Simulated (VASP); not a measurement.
# HfSiO4 (P4/mmm) in VASP: single point with PBE

Aim: the single point of HfSiO4 with PBE.

Program: VASP 6.6.1. These are calculated values, not measurements. Logs are shortened: lines on timing, memory, paths and dates and some standing lists are left out, and cuts for length are marked.

### Step 1. The cell of the first run

Symmetry: P4/mmm, No. 123, tetragonal system. Conventional cell: a = 4.918 Å, b = 4.918 Å, c = 2.619 Å, α = 90.00°, β = 90.00°, γ = 90.00°. Hf (site symmetry 4/mmm) has 2 Hf at 2.62 Å and 8 O at 2.66 Å within 3.5 Å. Si (site symmetry 4/mmm) has 8 O at 1.96 Å and 2 Si at 2.62 Å within 2.7 Å. Within 2.7 Å of O (site symmetry m2m) lie 2 Si at 1.96 Å and 5 O at 2.01 to 2.62 Å and 2 Hf at 2.66 Å.

The cell was generated, and may not be a known phase.

### Step 2. Single point, PBE

INCAR reads:

```
PREC = Accurate
ENCUT = 600
EDIFF = 1E-6
ISMEAR = 0
SIGMA = 0.15
LREAL = F
LASPH = T
NELM = 120
ALGO = Normal
ISIF = 2
LWAVE = F
LCHARG = F
GGA = PE
NBANDS = 28
GGA_COMPAT = F
```

KPOINTS reads:

```
Automatic mesh
0
Gamma
  3 3 3
```

POSCAR reads:

```
HfSiO4
1.0
    4.9177105729      0.0000000000      0.0000000000
    0.0000000000      4.9177105729      0.0000000000
    0.0000000000      0.0000000000      2.6185951416
Hf Si O
1 1 4
Direct
    0.5000000000      0.5000000000      0.5000000000
    0.0000000000      0.0000000000      0.0000000000
    0.0000000000      0.7046047256      0.5000000000
    0.0000000000      0.2953952744      0.5000000000
    0.2953952744      0.0000000000      0.5000000000
    0.7046047256      0.0000000000      0.5000000000
```

Potentials or basis: VASP PAW PBE potentials, release 64 (Hf_pv, Si, O).

Started as:

```sh
> cat potpaw_PBE.64/Hf_pv/POTCAR potpaw_PBE.64/Si/POTCAR potpaw_PBE.64/O/POTCAR > POTCAR
> mpirun -np 1 vasp_std > vasp.out
```

OUTCAR:

```text
PREC = Accurate
   ENCUT = 600
   EDIFF = 1E-6
   ISMEAR = 0
   LREAL = F
   LASPH = T
   NELM = 120
   ISIF = 2
   GGA = PE

 ion  position               nearest neighbor table
   1  0.500  0.500  0.500-   3 2.66   4 2.66   5 2.66   6 2.66   5 2.66   6 2.66   3 2.66   4 2.66

   2  0.000  0.000  0.000-   3 1.96   4 1.96   5 1.96   6 1.96   3 1.96   4 1.96   5 1.96   6 1.96

   3  0.000  0.705  0.500-   2 1.96   2 1.96   1 2.66   1 2.66
   4  0.000  0.295  0.500-   2 1.96   2 1.96   1 2.66   1 2.66
   5  0.295  0.000  0.500-   2 1.96   2 1.96   1 2.66   1 2.66
   6  0.705  0.000  0.500-   2 1.96   2 1.96   1 2.66   1 2.66

  LATTYP: Found a simple tetragonal cell.
 ALAT       =     4.9177105729
 C/A-ratio  =     0.5324825654

  Lattice vectors:

 A1 = (   4.9177105729,   0.0000000000,   0.0000000000)
 A2 = (   0.0000000000,   4.9177105729,   0.0000000000)
 A3 = (   0.0000000000,   0.0000000000,   2.6185951416)

Analysis of symmetry for initial positions (statically):
=====================================================================
 Subroutine PRICEL returns:
 Original cell was already a primitive cell.

 Routine SETGRP: Setting up the symmetry group for a
 simple tetragonal supercell.

 Subroutine GETGRP returns: Found 16 space group operations
 (whereof 16 operations were pure point group operations)
 out of a pool of 16 trial point group operations.

The static configuration has the point symmetry D_4h.

Analysis of symmetry for dynamics (positions and initial velocities):
=====================================================================
 Subroutine PRICEL returns:
 Original cell was already a primitive cell.

 Routine SETGRP: Setting up the symmetry group for a
 simple tetragonal supercell.

 Subroutine GETGRP returns: Found 16 space group operations
 (whereof 16 operations were pure point group operations)
 out of a pool of 16 trial point group operations.

The dynamic configuration has the point symmetry D_4h.

 Subroutine INISYM returns: Found 16 space group operations
 (whereof 16 operations are pure point group operations),
 and found     1 'primitive' translations

----------------------------------------------------------------------------------------

                                     Primitive cell

  volume of cell :      63.3278

  direct lattice vectors                    reciprocal lattice vectors
     4.917710573  0.000000000  0.000000000     0.203346656  0.000000000  0.000000000
     0.000000000  4.917710573  0.000000000     0.000000000  0.203346656  0.000000000
     0.000000000  0.000000000  2.618595142     0.000000000  0.000000000  0.381884158

  length of vectors
     4.917710573  4.917710573  2.618595142     0.203346656  0.203346656  0.381884158

  position of ions in fractional coordinates (direct lattice)
     0.500000000  0.500000000  0.500000000
     0.000000000  0.000000000  0.000000000
     0.000000000  0.704604726  0.500000000
     0.000000000  0.295395274  0.500000000
     0.295395274  0.000000000  0.500000000
     0.704604726  0.000000000  0.500000000

  ion indices of the primitive-cell ions
   primitive index   ion index
                 1           1
                 2           2
                 3           3
                 4           4
                 5           5
                 6           6

----------------------------------------------------------------------------------------

 KPOINTS: Automatic mesh

Automatic generation of k-mesh.
 Grid dimensions read from file:
 generate k-points for:    3    3    3

 Generating k-lattice:

  Cartesian coordinates                     Fractional coordinates (reciprocal lattice)
     0.067782219  0.000000000  0.000000000     0.333333333  0.000000000  0.000000000
     0.000000000  0.067782219  0.000000000     0.000000000  0.333333333  0.000000000
     0.000000000  0.000000000  0.127294719     0.000000000  0.000000000  0.333333333

  Length of vectors
     0.067782219  0.067782219  0.127294719

  Shift w.r.t. Gamma in fractional coordinates (k-lattice)
     0.000000000  0.000000000  0.000000000

 Subroutine IBZKPT returns following result:
 ===========================================

 Found      6 irreducible k-points:

 Following reciprocal coordinates:
            Coordinates               Weight
  0.000000  0.000000  0.000000      1.000000
  0.333333  0.000000  0.000000      4.000000
  0.333333  0.333333  0.000000      4.000000
  0.000000  0.000000  0.333333      2.000000
  0.333333  0.000000  0.333333      8.000000
  0.333333  0.333333  0.333333      8.000000
   k-points           NKPTS =      6   k-points in BZ     NKDIM =      6   number of bands    NBANDS=     28
   number of dos      NEDOS =    301   number of ions     NIONS =      6
   total plane-waves  NPLWV =  38400
   dimension x,y,z NGX =    40 NGY =   40 NGZ =   24
   dimension x,y,z NGXF=    80 NGYF=   80 NGZF=   48
   ions per type =               1   1   4
   NGX,Y,Z   is equivalent  to a cutoff of  13.52, 13.52, 15.24 a.u.
   NGXF,Y,Z  is equivalent  to a cutoff of  27.04, 27.04, 30.47 a.u.
 SYSTEM =  unknown system
   PREC   = accura    normal or accurate (medium, high low for compatibility)
   ISTART =      0    job   : 0-new  1-cont  2-samecut
   ICHARG =      2    charge: 1-file 2-atom 10-const
   ISPIN  =      1    spin polarized calculation?
   LNONCOLLINEAR =      F non collinear calculations
   LSORBIT =      F    spin-orbit coupling
   LASPH  =      T    aspherical Exc in radial PAW
   ENCUT  =  600.0 eV  44.10 Ry    6.64 a.u.   9.82  9.82  5.23*2*pi/ulx,y,z
   NELM   =    120;   NELMIN=  2; NELMDL= -5     # of ELM steps
   EDIFF  = 0.1E-05   stopping-criterion for ELM
   LREAL  =      F    real-space projection
[... 7 lines left out ...]
   TEBEG  =    0.0;   TEEND  =   0.0 temperature during run
   PSTRESS=    0.0 pullay stress
   NELECT =      38.0000    total number of electrons
   NUPDOWN=      -1.0000    fix difference up-down
   EMIN   =  10.00;   EMAX   =-10.00  energy-range for DOS
   EFERMI =   0.00;   METHOD = LEGACY
   ISMEAR =     0;   SIGMA  =   0.15  broadening in eV -4-tet -1-fermi 0-gaus
   EFERMI_NEDOS =   21; number of points for ismear=-14 and -15
   IALGO  =     38    algorithm
   IMIX   =      4    mixing-type and parameters
     AMIX     =   0.40;   BMIX     =  1.00
     AMIX_MAG =   1.60;   BMIX_MAG =  1.00
  volume/ion in A,a.u.               =      10.55        71.23
  Fermi-wavevector in a.u.,A,eV,Ry     =   1.380823  2.609377 25.941840  1.906671
  Thomas-Fermi vector in A             =   2.505664
   LORBIT       =      0    0 simple, 1 ext, 2 COOP (PROOUT), +10 PAW based schemes
   GGA     = PE    functional components
   LHFCALC =     F    Hartree Fock is set to
   AEXX    =    0.0000 exact exchange contribution
   IVDW    =     0    specifies the selected vdW correction
   LEPSILON=     F    determine dielectric tensor
   LRPA    =     F    only Hartree local field effects (RPA)
 non-spin polarized calculation
 Gauss-broadening in eV      SIGMA  =   0.15
  energy-cutoff  :      600.00
  volume of cell :       63.33
 maximum number of plane-waves:      2119
 NGX is ok and might be reduce to    40
   NGX = 19   NGY = 19   NGZ = 11

 number of electron      38.0000001 magnetization

 Free energy of the ion-electron system (eV)
  ---------------------------------------------------
  ext. energy  EPLUGINS =         0.00000000
  ---------------------------------------------------
  free energy    TOTEN  =       -38.03840364 eV

  energy without entropy =      -37.96204280  energy(sigma->0) =      -38.00022322

 E-fermi :   5.8979     XC(G=0): -11.5503

 val. band max:        5.7531471019   @ k =   0.3333   0.0000   0.3333
 cond. band min:       5.9043835304   @ k =   0.3333   0.3333   0.3333
 fundamental gap:      0.1512364285
 Fermi energy:         5.8979450631

 k-point     1 :       0.0000    0.0000    0.0000
  band No.  band energies     occupation
      1     -25.6857      2.00000
      2     -25.6857      2.00000
      3     -24.7318      2.00000
      4     -16.0226      2.00000
      5     -12.4641      2.00000
      6     -12.4641      2.00000
[... 20 lines left out ...]
     27      13.2459      0.00000
     28      13.2459      0.00000

 k-point     2 :       0.3333    0.0000    0.0000
  band No.  band energies     occupation
      1     -25.6941      2.00000
      2     -25.6848      2.00000
      3     -24.7317      2.00000
      4     -15.7700      2.00000
      5     -13.4592      2.00000
      6     -12.4843      2.00000
[... 20 lines left out ...]
     27      13.0844      0.00000
     28      13.7169      0.00000

 k-point     3 :       0.3333    0.3333    0.0000
  band No.  band energies     occupation
      1     -25.6929      2.00000
      2     -25.6926      2.00000
      3     -24.7316      2.00000
      4     -15.5401      2.00000
      5     -13.4461      2.00000
      6     -13.3189      2.00000
[... 20 lines left out ...]
     27      12.2830      0.00000
     28      12.7109      0.00000

 k-point     4 :       0.0000    0.0000    0.3333
  band No.  band energies     occupation
      1     -26.3537      2.00000
      2     -25.4896      2.00000
      3     -25.4896      2.00000
      4     -15.1065      2.00000
      5     -11.8120      2.00000
      6     -11.8120      2.00000
[... 20 lines left out ...]
     27      15.5554      0.00000
     28      15.6876      0.00000

 k-point     5 :       0.3333    0.0000    0.3333
  band No.  band energies     occupation
      1     -26.3535      2.00000
      2     -25.4964      2.00000
      3     -25.4889      2.00000
      4     -14.8592      2.00000
      5     -12.7759      2.00000
      6     -11.8296      2.00000
[... 20 lines left out ...]
     27      15.1274      0.00000
     28      15.5172      0.00000

 k-point     6 :       0.3333    0.3333    0.3333
  band No.  band energies     occupation
      1     -26.3532      2.00000
      2     -25.4954      2.00000
      3     -25.4952      2.00000
      4     -14.6242      2.00000
      5     -12.7764      2.00000
      6     -12.6324      2.00000
[... 20 lines left out ...]
     27      15.1434      0.00000
     28      15.2112      0.00000

------------------------ aborting loop because EDIFF is reached ----------------------------------------

  FORCE on cell =-STRESS in cart. coord.  units (eV):
  Direction    XX          YY          ZZ          XY          YZ          ZX
  --------------------------------------------------------------------------------------
  -------------------------------------------------------------------------------------
  Total       -0.2962268     -0.2962268      0.1097391      0.0000000      0.0000000      0.0000000
  in kB       -7.4944660     -7.4944660      2.7763711      0.0000000      0.0000000      0.0000000
  external PRESSURE =      -4.0708536 kB  Pullay stress =       0.0000000 kB

 VOLUME and BASIS-vectors are now :
 -----------------------------------------------------------------------------
  energy-cutoff  :      600.00
  volume of cell :       63.33
      direct lattice vectors                 reciprocal lattice vectors
     4.917710573  0.000000000  0.000000000     0.203346656  0.000000000  0.000000000
     0.000000000  4.917710573  0.000000000     0.000000000  0.203346656  0.000000000
     0.000000000  0.000000000  2.618595142     0.000000000  0.000000000  0.381884158

 POSITION                                       TOTAL-FORCE (eV/Angst)
 -----------------------------------------------------------------------------------
      2.45886      2.45886      1.30930         0.000000      0.000000      0.000000
      0.00000      0.00000      0.00000         0.000000      0.000000      0.000000
      0.00000      3.46504      1.30930         0.000000     -0.007033      0.000000
      0.00000      1.45267      1.30930         0.000000      0.007033     -0.000000
      1.45267      0.00000      1.30930         0.007033      0.000000      0.000000
      3.46504      0.00000      1.30930        -0.007033     -0.000000      0.000000
 -----------------------------------------------------------------------------------
    total drift:                                0.000000      0.000000     -0.000000

  FREE ENERGIE OF THE ION-ELECTRON SYSTEM (eV)
  ---------------------------------------------------
  free  energy   TOTEN  =       -38.0384036418 eV

  energy  without entropy=      -37.9620427960  energy(sigma->0) =      -38.00022322
```

It took 23 s on 1 thread of Intel Xeon (Emerald Rapids), shared host; peak memory 0.19 GiB.

Results:

```
Free energy            : -38.0384 eV
Pressure               : -0.4 GPa
Largest force          : 0.007 eV/Å
Band gap on the k mesh : zero (bands 19 and 20 overlap by 0.35 eV)
```

Forces in eV/Å, atoms in the order of the input:
```
Hf   0.000  0.000  0.000
Si   0.000  0.000  0.000
O    0.000 -0.007  0.000
O    0.000  0.007  0.000
O    0.007  0.000  0.000
O   -0.007  0.000  0.000
```

Stress tensor (GPa, compression positive):
```
-0.75  0.00  0.00
 0.00 -0.75  0.00
 0.00  0.00  0.28
```

Levels at points of the mesh, in eV from the Fermi level:
| k point | band 17 | band 18 | band 19 | band 20 | band 21 | band 22 |
| --- | --- | --- | --- | --- | --- | --- |
| (0.00, 0.00, 0.00) | -1.21 | -0.92 | -0.92 | 0.35 | 1.68 | 3.04 |

Caveat: the k points lie up to 0.80 Å⁻¹ apart; spin-orbit coupling is left out, which moves the levels of the heavy elements.

The gap in the log of VASP goes by the Fermi energy; the results here count the filled bands.